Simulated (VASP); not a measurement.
Input of a VASP 6.6.1 run:

File INCAR:

```
PREC     = Accurate       # precision mode
ENCUT    = 690            # plane-wave cutoff, eV
EDIFF    = 1E-6           # SCF threshold, eV
ISMEAR   = 0              # smearing method
SIGMA    = 0.1            # smearing width, eV
LREAL    = False          # projectors in reciprocal space
LASPH    = True           # aspherical terms in the spheres
NELM     = 120            # most SCF steps
ALGO     = Normal         # electronic algorithm
ISIF     = 2              # what is computed and relaxed
LWAVE    = False          # write WAVECAR
LCHARG   = False          # write CHGCAR
GGA      = PE             # functional
NBANDS   = 23             # bands
GGA_COMPAT= False
```

Contents of KPOINTS:

```
regular mesh
0
Gamma
  21 21 12
```

File POSCAR:

```
Fe
1.0
    2.4856925805      0.0000000000      0.0000000000
   -1.2428462902      2.1526729207      0.0000000000
    0.0000000000      0.0000000000      3.9262844123
Fe
2
Direct
    0.3333333333      0.6666666667      0.2500000000
    0.6666666667      0.3333333333      0.7500000000
```

Potentials or basis: VASP PAW PBE potentials, release 64 (Fe_sv).

Run with:

```console
$ cat potpaw_PBE.64/Fe_sv/POTCAR > POTCAR
$ mpirun -np 1 vasp_std > vasp.out
```

Problem. Estimate the pressure.

Solution. -9.7 GPa.

Problem. Estimate the band gap on the k mesh.

Solution. Zero (bands 16 and 17 overlap by 1.80 eV).

Caveat: the cell stands under tension; the run has no spin polarisation. Spin polarisation is off, so any magnetic state and its effect on volume and gap are missing.

The PBE single point behind this (2 atoms in its input) took 2.5 min (wall time) on one MPI rank of Intel Xeon Platinum 8375C (Ice Lake). The host was shared, so the time is rough.
